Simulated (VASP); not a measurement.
# Al in VASP: single point with PBE

Aim: the single point of Al with PBE.

All numbers are computed with VASP 6.6.1; they aren't measurements. Logs are shortened: lines on timing, memory, paths and dates and some standing lists are left out, and cuts for length are marked.

## 1. The cell of the first run

The cell holds a sublattice, 1 atom: a = 5.654 Å, b = 5.654 Å, c = 6.868 Å, α = 114.31°, β = 114.31°, γ = 90.00°.

## 2. Single point, PBE

INCAR

```
SYSTEM = Al
PREC = Accurate
ENCUT = 400
EDIFF = 1E-6
ISMEAR = 0
SIGMA = 0.1
LREAL = .FALSE.
LASPH = .TRUE.
NELM = 120
ALGO = Normal
ISIF = 2
LWAVE = .FALSE.
LCHARG = .FALSE.
GGA = PE
NBANDS = 8
GGA_COMPAT = .FALSE.
```

KPOINTS

```
Automatic mesh
0
G
  6 6 6
  0 0 0
```

POSCAR

```
Al
1.0
    5.6540900000      0.0000000000      0.0000000000
    0.0000000000      5.6540900000      0.0000000000
   -2.8270450000     -2.8270450000      5.5846550000
Al
1
Direct
    0.5000000000      0.5000000000      0.0000000000
```

Potentials or basis: VASP PAW PBE potentials, release 64 (Al).

Command:

```bash
$ cat potpaw_PBE.64/Al/POTCAR > POTCAR
$ mpirun -np 1 vasp_std > vasp.out
```

OUTCAR:

```text
SYSTEM = Al
   PREC = Accurate
   ENCUT = 400
   EDIFF = 1E-6
   ISMEAR = 0
   LREAL = .FALSE.
   LASPH = .TRUE.
   NELM = 120
   ISIF = 2
   GGA = PE

 ion  position               nearest neighbor table
   1  0.500  0.500  0.000-

  LATTYP: Found a body centered tetragonal cell.
 ALAT       =     5.6540900000
 C/A-ratio  =     1.9754390185

  Lattice vectors:

 A1 = (   2.8270450000,  -2.8270450000,  -5.5846550000)
 A2 = (  -2.8270450000,   2.8270450000,  -5.5846550000)
 A3 = (   2.8270450000,   2.8270450000,   5.5846550000)

Analysis of symmetry for initial positions (statically):
=====================================================================
 Subroutine PRICEL returns:
 Original cell was already a primitive cell.

 Routine SETGRP: Setting up the symmetry group for a
 body centered tetragonal supercell.

 Subroutine GETGRP returns: Found 16 space group operations
 (whereof 16 operations were pure point group operations)
 out of a pool of 16 trial point group operations.

The static configuration has the point symmetry D_4h.

Analysis of symmetry for dynamics (positions and initial velocities):
=====================================================================
 Subroutine PRICEL returns:
 Original cell was already a primitive cell.

 Routine SETGRP: Setting up the symmetry group for a
 body centered tetragonal supercell.

 Subroutine GETGRP returns: Found 16 space group operations
 (whereof 16 operations were pure point group operations)
 out of a pool of 16 trial point group operations.

The dynamic configuration has the point symmetry D_4h.

 Subroutine INISYM returns: Found 16 space group operations
 (whereof 16 operations are pure point group operations),
 and found     1 'primitive' translations

----------------------------------------------------------------------------------------

                                     Primitive cell

  volume of cell :     178.5343

  direct lattice vectors                    reciprocal lattice vectors
     5.654090000  0.000000000  0.000000000     0.176863120  0.000000000  0.089531045
     0.000000000  5.654090000  0.000000000     0.000000000  0.176863120  0.089531045
    -2.827045000 -2.827045000  5.584655000     0.000000000  0.000000000  0.179062091

  length of vectors
     5.654090000  5.654090000  6.868241284     0.198233124  0.198233124  0.179062091

  position of ions in fractional coordinates (direct lattice)
     0.500000000  0.500000000  0.000000000

  ion indices of the primitive-cell ions
   primitive index   ion index
                 1           1

----------------------------------------------------------------------------------------

 KPOINTS: Automatic mesh

Automatic generation of k-mesh.
 Grid dimensions read from file:
 generate k-points for:    6    6    6

 Generating k-lattice:

  Cartesian coordinates                     Fractional coordinates (reciprocal lattice)
     0.029477187  0.000000000  0.014921841     0.166666667  0.000000000  0.000000000
     0.000000000  0.029477187  0.014921841     0.000000000  0.166666667  0.000000000
     0.000000000  0.000000000  0.029843682     0.000000000  0.000000000  0.166666667

  Length of vectors
     0.033038854  0.033038854  0.029843682

  Shift w.r.t. Gamma in fractional coordinates (k-lattice)
     0.000000000  0.000000000  0.000000000

 Subroutine IBZKPT returns following result:
 ===========================================

 Found     30 irreducible k-points:

 Following reciprocal coordinates:
            Coordinates               Weight
  0.000000  0.000000  0.000000      1.000000
  0.166667  0.000000  0.000000      8.000000
  0.333333  0.000000  0.000000      8.000000
  0.500000  0.000000  0.000000      4.000000
  0.166667  0.166667  0.000000      8.000000
  0.333333  0.166667  0.000000     16.000000
[... 16 lines left out ...]
 -0.333333  0.333333  0.166667      8.000000
  0.500000  0.500000  0.166667      4.000000
 [... further k-points ...]
   k-points           NKPTS =     30   k-points in BZ     NKDIM =     30   number of bands    NBANDS=      8
   number of dos      NEDOS =    301   number of ions     NIONS =      1
   total plane-waves  NPLWV =  76800
   dimension x,y,z NGX =    40 NGY =   40 NGZ =   48
   dimension x,y,z NGXF=    80 NGYF=   80 NGZF=   96
   ions per type =               1
   NGX,Y,Z   is equivalent  to a cutoff of  11.76, 11.76, 11.62 a.u.
   NGXF,Y,Z  is equivalent  to a cutoff of  23.52, 23.52, 23.24 a.u.
 SYSTEM =  Al
   PREC   = accura    normal or accurate (medium, high low for compatibility)
   ISTART =      0    job   : 0-new  1-cont  2-samecut
   ICHARG =      2    charge: 1-file 2-atom 10-const
   ISPIN  =      1    spin polarized calculation?
   LNONCOLLINEAR =      F non collinear calculations
   LSORBIT =      F    spin-orbit coupling
   LASPH  =      T    aspherical Exc in radial PAW
   ENCUT  =  400.0 eV  29.40 Ry    5.42 a.u.   9.22  9.22 11.20*2*pi/ulx,y,z
   NELM   =    120;   NELMIN=  2; NELMDL= -5     # of ELM steps
   EDIFF  = 0.1E-05   stopping-criterion for ELM
   LREAL  =      F    real-space projection
   EDIFFG = 0.1E-04   stopping-criterion for IOM
   NSW    =      0    number of steps for IOM
   IBRION =     -1    ionic relax: 0-MD 1-quasi-New 2-CG
   NFREE  =      0    steps in history (QN), initial steepest desc. (CG)
   ISIF   =      2    stress and relaxation
   ISYM   =      2    0-nonsym 1-usesym 2-fastsym
   POTIM  = 0.5000    time-step for ionic-motion
   TEBEG  =    0.0;   TEEND  =   0.0 temperature during run
   PSTRESS=    0.0 pullay stress
   NELECT =       3.0000    total number of electrons
   NUPDOWN=      -1.0000    fix difference up-down
   EMIN   =  10.00;   EMAX   =-10.00  energy-range for DOS
   EFERMI =   0.00;   METHOD = LEGACY
   ISMEAR =     0;   SIGMA  =   0.10  broadening in eV -4-tet -1-fermi 0-gaus
   EFERMI_NEDOS =   21; number of points for ismear=-14 and -15
   IALGO  =     38    algorithm
   IMIX   =      4    mixing-type and parameters
     AMIX     =   0.40;   BMIX     =  1.00
     AMIX_MAG =   1.60;   BMIX_MAG =  1.00
  volume/ion in A,a.u.               =     178.53      1204.81
  Fermi-wavevector in a.u.,A,eV,Ry     =   0.419316  0.792392  2.392255  0.175826
  Thomas-Fermi vector in A             =   1.380780
   LORBIT       =      0    0 simple, 1 ext, 2 COOP (PROOUT), +10 PAW based schemes
   GGA     = PE    functional components
   LHFCALC =     F    Hartree Fock is set to
   AEXX    =    0.0000 exact exchange contribution
   IVDW    =     0    specifies the selected vdW correction
   LEPSILON=     F    determine dielectric tensor
   LRPA    =     F    only Hartree local field effects (RPA)
 non-spin polarized calculation
 Gauss-broadening in eV      SIGMA  =   0.10
  energy-cutoff  :      400.00
  volume of cell :      178.53
 maximum number of plane-waves:      3266
 NGX is ok and might be reduce to    40
   NGX = 19   NGY = 19   NGZ = 23

 number of electron       3.0000000 magnetization

 Free energy of the ion-electron system (eV)
  ---------------------------------------------------
  ext. energy  EPLUGINS =         0.00000000
  ---------------------------------------------------
  free energy    TOTEN  =        -0.47167529 eV

  energy without entropy =       -0.43936076  energy(sigma->0) =       -0.45551803

 E-fermi :  -1.8295     XC(G=0):  -3.4767

 val. band max:       -1.8430527463   @ k =   0.3333   0.1667   0.0000
 cond. band min:      -1.8282263197   @ k =   0.5000   0.5000   0.1667
 fundamental gap:      0.0148264265
 Fermi energy:        -1.8294845554

 k-point     1 :       0.0000    0.0000    0.0000
  band No.  band energies     occupation
      1      -6.7059      2.00000
      2      -1.2513      0.00000
      3      -0.9348      0.00000
      4      -0.9348      0.00000
      5       0.4204      0.00000
      6       2.7475      0.00000
      7       2.8246      0.00000
      8       3.6517      0.00000

 k-point     2 :       0.1667    0.0000    0.0000
  band No.  band energies     occupation
      1      -6.6717      2.00000
      2      -1.3922      0.00000
      3      -1.2239      0.00000
      4      -0.9199      0.00000
      5       0.8331      0.00000
      6       2.7092      0.00000
      7       2.8620      0.00000
      8       3.3014      0.00000

 k-point     3 :       0.3333    0.0000    0.0000
  band No.  band energies     occupation
      1      -6.5998      2.00000
      2      -1.8653      1.38776
      3      -1.3400      0.00000
      4      -0.8884      0.00000
      5       1.3015      0.00000
      6       2.3953      0.00000
      7       2.9197      0.00000
      8       3.8525      0.00000

 k-point     4 :       0.5000    0.0000    0.0000
  band No.  band energies     occupation
      1      -6.5617      2.00000
      2      -2.0674      1.99924
      3      -1.3759      0.00000
      4      -0.8716      0.00000
      5       1.3254      0.00000
      6       2.6263      0.00000
      7       2.8993      0.00000
      8       3.6755      0.00000

 k-point     5 :       0.1667    0.1667    0.0000
  band No.  band energies     occupation
      1      -6.6331      2.00000
      2      -1.5462      0.00006
      3      -1.2130      0.00000
      4      -1.2010      0.00000
      5       1.2838      0.00000
      6       2.5914      0.00000
      7       2.8500      0.00000
      8       3.4189      0.00000
[... 177 lines left out ...]
 k-point    22 :       0.3333    0.3333    0.1667
  band No.  band energies     occupation
      1      -6.5045      2.00000
      2      -1.7112      0.09428
      3      -1.6140      0.00230
      4      -1.5085      0.00001
      5       1.8219      0.00000
      6       2.0086      0.00000
      7       3.5420      0.00000
      8       4.1970      0.00000

 k-point    23 :      -0.3333    0.3333    0.1667
  band No.  band energies     occupation
      1      -6.5193      2.00000
      2      -1.7612      0.33454
      3      -1.5727      0.00028
      4      -1.2892      0.00000
      5       1.7494      0.00000
      6       2.2212      0.00000
      7       2.3383      0.00000
      8       3.8167      0.00000

 k-point    24 :       0.5000    0.5000    0.1667
  band No.  band energies     occupation
      1      -6.4613      2.00000
      2      -1.8282      0.98580
      3      -1.7260      0.14334
      4      -1.3020      0.00000
      5       1.4348      0.00000
      6       2.1092      0.00000
      7       2.8430      0.00000
      8       2.9519      0.00000

 [... further k-points ...]
[... 5 lines left out ...]
  --------------------------------------------------------------------------------------
  -------------------------------------------------------------------------------------
  Total       -0.7745601     -0.7745601     -0.3839116      0.0000000      0.0000000      0.0000000
  in kB       -6.9509457     -6.9509457     -3.4452445      0.0000000      0.0000000      0.0000000
  external PRESSURE =      -5.7823786 kB  Pullay stress =       0.0000000 kB

 VOLUME and BASIS-vectors are now :
 -----------------------------------------------------------------------------
  energy-cutoff  :      400.00
  volume of cell :      178.53
      direct lattice vectors                 reciprocal lattice vectors
     5.654090000  0.000000000  0.000000000     0.176863120  0.000000000  0.089531045
     0.000000000  5.654090000  0.000000000     0.000000000  0.176863120  0.089531045
    -2.827045000 -2.827045000  5.584655000     0.000000000  0.000000000  0.179062091

 POSITION                                       TOTAL-FORCE (eV/Angst)
 -----------------------------------------------------------------------------------
      2.82705      2.82705      0.00000         0.000000      0.000000      0.000000
 -----------------------------------------------------------------------------------
    total drift:                                0.000000     -0.000000     -0.000000

  FREE ENERGIE OF THE ION-ELECTRON SYSTEM (eV)
  ---------------------------------------------------
  free  energy   TOTEN  =        -0.4716752919 eV

  energy  without entropy=       -0.4393607610  energy(sigma->0) =       -0.45551803
```

Wall time 23 s (1 thread of Intel Xeon Platinum 8259CL at 2.50GHz (Skylake/Cascade Lake), shared host); peak memory 0.25 GiB.

Results:

| Item | Value |
| --- | --- |
| Free energy | -0.4717 eV |
| Pressure | -0.6 GPa |

Levels at points of the mesh, in eV from the Fermi level:
| k point | band 1 | band 2 | band 3 | band 4 | band 5 | band 6 |
| --- | --- | --- | --- | --- | --- | --- |
| (0.00, 0.00, 0.00) | -4.88 | 0.58 | 0.89 | 0.89 | 2.25 | 4.58 |
| (0.50, 0.00, 0.00) | -4.73 | -0.24 | 0.45 | 0.96 | 3.15 | 4.46 |
| (0.50, 0.50, 0.00) | -4.63 | -0.05 | 0.16 | 0.53 | 3.13 | 3.66 |
| (0.00, 0.00, 0.50) | -4.81 | -0.17 | 0.79 | 0.79 | 3.17 | 4.07 |
